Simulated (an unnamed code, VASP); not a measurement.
AlFe: VASP beside the unnamed code

```xyz
2
Lattice="2.9100 0.0000 0.0000 0.0000 2.9100 0.0000 0.0000 0.0000 2.9100" Properties=species:S:1:pos:R:3 pbc="T T T"
Al    0.0000    0.0000    0.0000
Fe    1.4550    1.4550    1.4550
```

Alike in both runs: task single point; functional RPBE; k mesh 7 × 7 × 7; collinear spin.

|  | VASP | unnamed code |
| --- | --- | --- |
| version | VASP 6.6.1 | unnamed code |
| potentials or method | VASP PAW PBE potentials, release 64 (Al, Fe), cutoff 600 eV | plane waves, PAW |
| occupations | methfessel-paxton of order 1, width 0.1 eV | cold, width 0.1 eV |
| valence electrons in the cell | 11 | 19 |

|  | VASP | unnamed code | unnamed code less VASP |
| --- | --- | --- | --- |
| pressure (GPa) | -2.3 | -2.0 | +0.22 |
| net moment per atom (μB) | 0.38 | 0.38 | -0.005 |
| size of the moment on the site where the two differ most (μB) | 0.83 | 0.81 | -0.015 |

VASP's potentials were made for PBE, not for RPBE. Site moments also hang on the region over which each program counts them. VASP's potentials hold 11 valence electrons a cell and the unnamed code's 19, so a difference there can come from the potentials and not from the codes. The unnamed code's warnings: stability check not made.
